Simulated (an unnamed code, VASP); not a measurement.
One calculation of GeCl2, two programs

```xyz
3
Lattice="4.9429 0.0000 0.0000 -2.4715 4.2807 0.0000 0.0000 0.0000 3.6911" Properties=species:S:1:pos:R:3 pbc="T T T"
Ge    0.0000    0.0000    2.8681
Cl    0.0000    2.8538    2.7879
Cl    2.4715    1.4269    2.7879
```

Alike in both runs: task relaxation of cell and atoms; functional PBE; k mesh 6 × 6 × 6; occupations gaussian, width 0.1 eV; no spin polarisation.

|  | VASP | unnamed code |
| --- | --- | --- |
| version | VASP 6.6.1 | unnamed code |
| potentials or method | VASP PAW PBE potentials, release 64 (Ge_d, Cl), cutoff 600 eV | scalar-relativistic, plane waves, PAW |
| valence electrons in the cell | 28 | 28 |

VASP gave:

- relaxed volume (Å³/atom): 37.45
- relaxed cell length with the largest relative difference (Å): 5.233

Q: What did the unnamed code give for the same quantities?

A: Relaxed volume (Å³/atom): 34.08; relaxed cell length with the largest relative difference (Å): 4.974.

One of these differences is far larger than is usual between the two programs; its cause wasn't traced.

Noted on VASP's run: the volume moved by over 15 %.

Cost of the runs:

- unnamed code: 24 s of wall time on 1 thread of an AMD EPYC 9R45 (Zen 5), started by `dft run input.yaml --threads 1 --pin off --max-ram 2048MiB --backend cpu --events-out ev --progress --plain --runs-dir out`.

Each run was timed once on a host shared with other jobs, which can slow it. The unnamed code's time covers its whole relaxation, of 13 steps. The unnamed code was a development build.
